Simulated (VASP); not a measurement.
# AlGa7As8 (F-43m) in VASP: a series of runs

AlGa7As8 is run at these levels: PBEsol; tasks: relaxation of cell and atoms.

All numbers are computed with VASP 6.6.1; they aren't measurements. Logs are shortened: lines on timing, memory, paths and dates and some standing lists are left out, and cuts for length are marked.

## 1. The cell of the first run

Symmetry: F-43m, No. 216, cubic system. Conventional cell: a = 11.309 Å, b = 11.309 Å, c = 11.309 Å, α = 90.00°, β = 90.00°, γ = 90.00°. Within 3.2 Å of Al (site symmetry -43m) lie 4 As at 2.45 Å. Ga (site symmetry 2mm) has 4 As at 2.45 Å within 3.2 Å. Within 3.2 Å of Ga (site symmetry -43m) lie 4 As at 2.45 Å. Within 3.2 Å of As (site symmetry 3m) lie 1 Al at 2.45 Å and 3 Ga at 2.45 Å. Within 3.2 Å of As (site symmetry 3m) lie 4 Ga at 2.45 Å.

## 2. Relaxation of cell and atoms, PBEsol

The input, INCAR:

```
  PREC = Accurate
  ENCUT = 600
  EDIFF = 1E-6
  ISMEAR = 0
  SIGMA = 0.03
  LREAL = False
  LASPH = True
  NELM = 80
  ALGO = Normal
  ISIF = 3
  LWAVE = False
  LCHARG = False
  GGA = PS
  IBRION = 2
  NSW = 90
  EDIFFG = -0.01
  KPAR = 8
```

The input, KPOINTS:

```
regular mesh
0
Gamma
  6 6 6
```

The input, POSCAR:

```
AlGa7As8
1.0
   -5.6545875000      5.6545875000      0.0000000000
   -5.6545875000      0.0000000000      5.6545875000
    0.0000000000      5.6545875000      5.6545875000
Al Ga As
1 7 8
Direct
    0.0000000000      0.0000000000      0.0000000000
    0.5000000000      0.0000000000      0.0000000000
    0.0000000000      0.5000000000      0.0000000000
    0.0000000000      0.0000000000      0.5000000000
    0.5000000000      0.5000000000      0.0000000000
    0.5000000000      0.0000000000      0.5000000000
    0.0000000000      0.5000000000      0.5000000000
    0.5000000000      0.5000000000      0.5000000000
    0.8750000000      0.8750000000      0.3750000000
    0.3750000000      0.8750000000      0.3750000000
    0.8750000000      0.3750000000      0.3750000000
    0.8750000000      0.8750000000      0.8750000000
    0.3750000000      0.3750000000      0.3750000000
    0.3750000000      0.8750000000      0.8750000000
    0.8750000000      0.3750000000      0.8750000000
    0.3750000000      0.3750000000      0.8750000000
```

Potentials or basis: VASP PAW PBE potentials, release 64 (Al, Ga_d, As).

Command:

```sh
cat potpaw_PBE.64/Al/POTCAR potpaw_PBE.64/Ga_d/POTCAR potpaw_PBE.64/As/POTCAR > POTCAR
mpirun -np 8 vasp_std > vasp.out
```

OUTCAR:

```text
PREC = Accurate
   ENCUT = 600
   EDIFF = 1E-6
   ISMEAR = 0
   LREAL = False
   LASPH = True
   NELM = 80
   ISIF = 3
   GGA = PS
   IBRION = 2
   NSW = 90
   EDIFFG = -0.01

 ion  position               nearest neighbor table
   1  0.000  0.000  0.000-   9 2.45  12 2.45  14 2.45  15 2.45
   2  0.500  0.000  0.000-  10 2.45  12 2.45  14 2.45  16 2.45
   3  0.000  0.500  0.000-  11 2.45  12 2.45  15 2.45  16 2.45
   4  0.000  0.000  0.500-   9 2.45  10 2.45  11 2.45  12 2.45
   5  0.500  0.500  0.000-  13 2.45  14 2.45  15 2.45  16 2.45
   6  0.500  0.000  0.500-   9 2.45  10 2.45  13 2.45  14 2.45
[... 8 lines left out ...]
  15  0.875  0.375  0.875-   1 2.45   3 2.45   5 2.45   7 2.45
  16  0.375  0.375  0.875-   2 2.45   3 2.45   5 2.45   8 2.45

  LATTYP: Found a face centered cubic cell.
 ALAT       =    11.3091750000

  Lattice vectors:

 A1 = (  -5.6545875000,   5.6545875000,   0.0000000000)
 A2 = (  -5.6545875000,   0.0000000000,   5.6545875000)
 A3 = (   0.0000000000,   5.6545875000,   5.6545875000)

Analysis of symmetry for initial positions (statically):
=====================================================================
 Subroutine PRICEL returns:
 Original cell was already a primitive cell.

 Routine SETGRP: Setting up the symmetry group for a
 face centered cubic supercell.

 Subroutine GETGRP returns: Found 24 space group operations
 (whereof 24 operations were pure point group operations)
 out of a pool of 48 trial point group operations.

The static configuration has the point symmetry T_d .

Analysis of symmetry for dynamics (positions and initial velocities):
=====================================================================
 Subroutine PRICEL returns:
 Original cell was already a primitive cell.

 Routine SETGRP: Setting up the symmetry group for a
 face centered cubic supercell.

 Subroutine GETGRP returns: Found 24 space group operations
 (whereof 24 operations were pure point group operations)
 out of a pool of 48 trial point group operations.

The dynamic configuration has the point symmetry T_d .

 Subroutine INISYM returns: Found 24 space group operations
 (whereof 24 operations are pure point group operations),
 and found     1 'primitive' translations

----------------------------------------------------------------------------------------

                                     Primitive cell

  volume of cell :     361.6036

  direct lattice vectors                    reciprocal lattice vectors
    -5.654587500  5.654587500  0.000000000    -0.088423780  0.088423780 -0.088423780
    -5.654587500  0.000000000  5.654587500    -0.088423780 -0.088423780  0.088423780
     0.000000000  5.654587500  5.654587500     0.088423780  0.088423780  0.088423780

  length of vectors
     7.996794332  7.996794332  7.996794332     0.153154479  0.153154479  0.153154479

  position of ions in fractional coordinates (direct lattice)
     0.000000000  0.000000000  0.000000000
     0.500000000  0.000000000  0.000000000
     0.000000000  0.500000000  0.000000000
     0.000000000  0.000000000  0.500000000
     0.500000000  0.500000000  0.000000000
     0.500000000  0.000000000  0.500000000
[... 8 lines left out ...]
     0.875000000  0.375000000  0.875000000
     0.375000000  0.375000000  0.875000000

  ion indices of the primitive-cell ions
   primitive index   ion index
                 1           1
                 2           2
                 3           3
                 4           4
                 5           5
                 6           6
[... 8 lines left out ...]
                15          15
                16          16

----------------------------------------------------------------------------------------

 KPOINTS: regular mesh

Automatic generation of k-mesh.
 Grid dimensions read from file:
 generate k-points for:    6    6    6

 Generating k-lattice:

  Cartesian coordinates                     Fractional coordinates (reciprocal lattice)
    -0.014737297  0.014737297 -0.014737297     0.166666667  0.000000000  0.000000000
    -0.014737297 -0.014737297  0.014737297     0.000000000  0.166666667  0.000000000
     0.014737297  0.014737297  0.014737297     0.000000000  0.000000000  0.166666667

  Length of vectors
     0.025525747  0.025525747  0.025525747

  Shift w.r.t. Gamma in fractional coordinates (k-lattice)
     0.000000000  0.000000000  0.000000000

 Subroutine IBZKPT returns following result:
 ===========================================

 Found     16 irreducible k-points:

 Following reciprocal coordinates:
            Coordinates               Weight
  0.000000  0.000000  0.000000      1.000000
  0.166667  0.000000  0.000000      8.000000
  0.333333  0.000000  0.000000      8.000000
  0.500000  0.000000  0.000000      4.000000
  0.166667  0.166667  0.000000      6.000000
  0.333333  0.166667  0.000000     24.000000
[... 8 lines left out ...]
 -0.333333  0.333333  0.166667     24.000000
 -0.333333  0.500000  0.166667     12.000000
   k-points           NKPTS =     16   k-points in BZ     NKDIM =     16   number of bands    NBANDS=     80
   number of dos      NEDOS =    301   number of ions     NIONS =     16
   total plane-waves  NPLWV = 262144
   dimension x,y,z NGX =    64 NGY =   64 NGZ =   64
   dimension x,y,z NGXF=   128 NGYF=  128 NGZF=  128
   ions per type =               1   7   8
   NGX,Y,Z   is equivalent  to a cutoff of  13.31, 13.31, 13.31 a.u.
   NGXF,Y,Z  is equivalent  to a cutoff of  26.61, 26.61, 26.61 a.u.
 SYSTEM =  unknown system
   PREC   = accura    normal or accurate (medium, high low for compatibility)
   ISTART =      0    job   : 0-new  1-cont  2-samecut
   ICHARG =      2    charge: 1-file 2-atom 10-const
   ISPIN  =      1    spin polarized calculation?
   LNONCOLLINEAR =      F non collinear calculations
   LSORBIT =      F    spin-orbit coupling
   LASPH  =      T    aspherical Exc in radial PAW
   ENCUT  =  600.0 eV  44.10 Ry    6.64 a.u.  15.97 15.97 15.97*2*pi/ulx,y,z
   NELM   =     80;   NELMIN=  2; NELMDL= -5     # of ELM steps
   EDIFF  = 0.1E-05   stopping-criterion for ELM
   LREAL  =      F    real-space projection
   EDIFFG = -.1E-01   stopping-criterion for IOM
   NSW    =     90    number of steps for IOM
   IBRION =      2    ionic relax: 0-MD 1-quasi-New 2-CG
   NFREE  =      1    steps in history (QN), initial steepest desc. (CG)
   ISIF   =      3    stress and relaxation
   ISYM   =      2    0-nonsym 1-usesym 2-fastsym
   POTIM  = 0.5000    time-step for ionic-motion
   TEBEG  =    0.0;   TEEND  =   0.0 temperature during run
   PSTRESS=    0.0 pullay stress
   NELECT =     134.0000    total number of electrons
   NUPDOWN=      -1.0000    fix difference up-down
   EMIN   =  10.00;   EMAX   =-10.00  energy-range for DOS
   EFERMI =   0.00;   METHOD = LEGACY
   ISMEAR =     0;   SIGMA  =   0.03  broadening in eV -4-tet -1-fermi 0-gaus
   EFERMI_NEDOS =   21; number of points for ismear=-14 and -15
   IALGO  =     38    algorithm
   IMIX   =      4    mixing-type and parameters
     AMIX     =   0.40;   BMIX     =  1.00
     AMIX_MAG =   1.60;   BMIX_MAG =  1.00
  volume/ion in A,a.u.               =      22.60       152.51
  Fermi-wavevector in a.u.,A,eV,Ry     =   1.175887  2.222104 18.812907  1.382710
  Thomas-Fermi vector in A             =   2.312260
   LORBIT       =      0    0 simple, 1 ext, 2 COOP (PROOUT), +10 PAW based schemes
   GGA     = PS    functional components
   LHFCALC =     F    Hartree Fock is set to
   AEXX    =    0.0000 exact exchange contribution
   IVDW    =     0    specifies the selected vdW correction
   LEPSILON=     F    determine dielectric tensor
   LRPA    =     F    only Hartree local field effects (RPA)
 conjugate gradient relaxation of ions
 non-spin polarized calculation
 Gauss-broadening in eV      SIGMA  =   0.03
  energy-cutoff  :      600.00
  volume of cell :      361.60
 maximum number of plane-waves:     12150
   NGX = 31   NGY = 31   NGZ = 31

--------------------------------------- Ionic step        1  -------------------------------------------

 number of electron     134.0000074 magnetization

 Free energy of the ion-electron system (eV)
  ---------------------------------------------------
  ext. energy  EPLUGINS =         0.00000000
  ---------------------------------------------------
  free energy    TOTEN  =       -73.68330400 eV

  energy without entropy =      -73.68330400  energy(sigma->0) =      -73.68330400

------------------------ aborting loop because EDIFF is reached ----------------------------------------

  FORCE on cell =-STRESS in cart. coord.  units (eV):
  Direction    XX          YY          ZZ          XY          YZ          ZX
  --------------------------------------------------------------------------------------
  -------------------------------------------------------------------------------------
  Total        0.9261627      0.9261627      0.9261627      0.0000000      0.0000000      0.0000000
  in kB        4.1036007      4.1036007      4.1036007      0.0000000      0.0000000      0.0000000
  external PRESSURE =       4.1036007 kB  Pullay stress =       0.0000000 kB
[... 285 lines left out ...]
  energy  without entropy=      -73.6862544859  energy(sigma->0) =      -73.68625449

--------------------------------------- Ionic step        7  -------------------------------------------

 number of electron     134.0000072 magnetization

 Free energy of the ion-electron system (eV)
  ---------------------------------------------------
  ext. energy  EPLUGINS =         0.00000000
  ---------------------------------------------------
  free energy    TOTEN  =       -73.68628820 eV

  energy without entropy =      -73.68628820  energy(sigma->0) =      -73.68628820

 E-fermi :   3.9048     XC(G=0):  -9.6752

 val. band max:        3.7439443572   @ k =   0.0000   0.0000   0.0000
 cond. band min:       4.2830550485   @ k =   0.0000   0.0000   0.0000
 fundamental gap:      0.5391106913
 Fermi energy:         3.9047833655

 k-point     1 :       0.0000    0.0000    0.0000
  band No.  band energies     occupation
      1     -11.0662      2.00000
      2     -11.0662      2.00000
      3     -11.0662      2.00000
      4     -11.0450      2.00000
      5     -11.0214      2.00000
      6     -11.0214      2.00000
[... 1301 lines left out ...]
     78       7.7339      0.00000
     79       7.7770      0.00000
 [bands above 79 left out]

------------------------ aborting loop because EDIFF is reached ----------------------------------------

  FORCE on cell =-STRESS in cart. coord.  units (eV):
  Direction    XX          YY          ZZ          XY          YZ          ZX
  --------------------------------------------------------------------------------------
  -------------------------------------------------------------------------------------
  Total        0.0062932      0.0062932      0.0062932      0.0000000      0.0000000      0.0000000
  in kB        0.0277201      0.0277201      0.0277201      0.0000000      0.0000000      0.0000000
  external PRESSURE =       0.0277201 kB  Pullay stress =       0.0000000 kB
[... 31 lines left out ...]
  FREE ENERGIE OF THE ION-ELECTRON SYSTEM (eV)
  ---------------------------------------------------
  free  energy   TOTEN  =       -73.6862882049 eV

  energy  without entropy=      -73.6862882049  energy(sigma->0) =      -73.68628820

 reached required accuracy - stopping structural energy minimisation
```

It took 20 min on 8 MPI ranks of AMD EPYC 7R43 (Zen 3), shared host; peak memory 0.9 GiB.

Results:

| Item | Value |
| --- | --- |
| Free energy | -73.6863 eV |
| Relaxed volume | 22.73 Å³/atom |
| Relaxed cell | a = 8.012 Å, b = 8.012 Å, c = 8.012 Å, α = 60.00°, β = 60.00°, γ = 60.00° |
| Space group after relaxing (to 0.1 Å) | F-43m (No. 216) |
| Energy gained by relaxing | 0.2 meV/atom |
| Ionic steps | 7 |
| Pressure after relaxing | 0.0 GPa |
| Band gap on the k mesh | 0.54 eV |

The path:
| step | energy change (eV) | largest force (eV/Å) | pressure (GPa) | volume (Å³) |
| --- | --- | --- | --- | --- |
| 1 | 0.0000 | 0.0224 | 0.41 | 361.60 |
| 2 | -0.0025 | 0.0086 | -0.13 | 364.64 |
| 3 | -0.0030 | 0.0124 | -0.03 | 363.85 |
| 4 | -0.0029 | 0.0150 | 0.04 | 363.70 |
| 5 | -0.0030 | 0.0111 | -0.01 | 363.79 |
| 6 | -0.0030 | 0.0140 | 0.02 | 363.74 |
| 7 | -0.0030 | 0.0044 | 0.00 | 363.74 |

Final structure:
```
Al Ga As
1.0
    -5.66568    5.66568    0.00000
    -5.66568    0.00000    5.66568
     0.00000    5.66568    5.66568
Al Ga As
1 7 8
Direct
  0.00000 0.00000 0.00000
  0.50012 0.99988 0.99988
  0.99988 0.50012 0.99988
  0.99988 0.99988 0.50012
  0.50012 0.50012 0.99988
  0.50012 0.99988 0.50012
  0.99988 0.50012 0.50012
  0.50000 0.50000 0.50000
  0.87497 0.87497 0.37508
  0.37500 0.87499 0.37500
  0.87499 0.37500 0.37500
  0.87497 0.87497 0.87497
  0.37500 0.37500 0.37500
  0.37508 0.87497 0.87497
  0.87497 0.37508 0.87497
  0.37500 0.37500 0.87499
```

Caveat: the PAW data sets were made with another functional, which shifts forces and pressure a little.

(Part 1 of 2 ends here.)
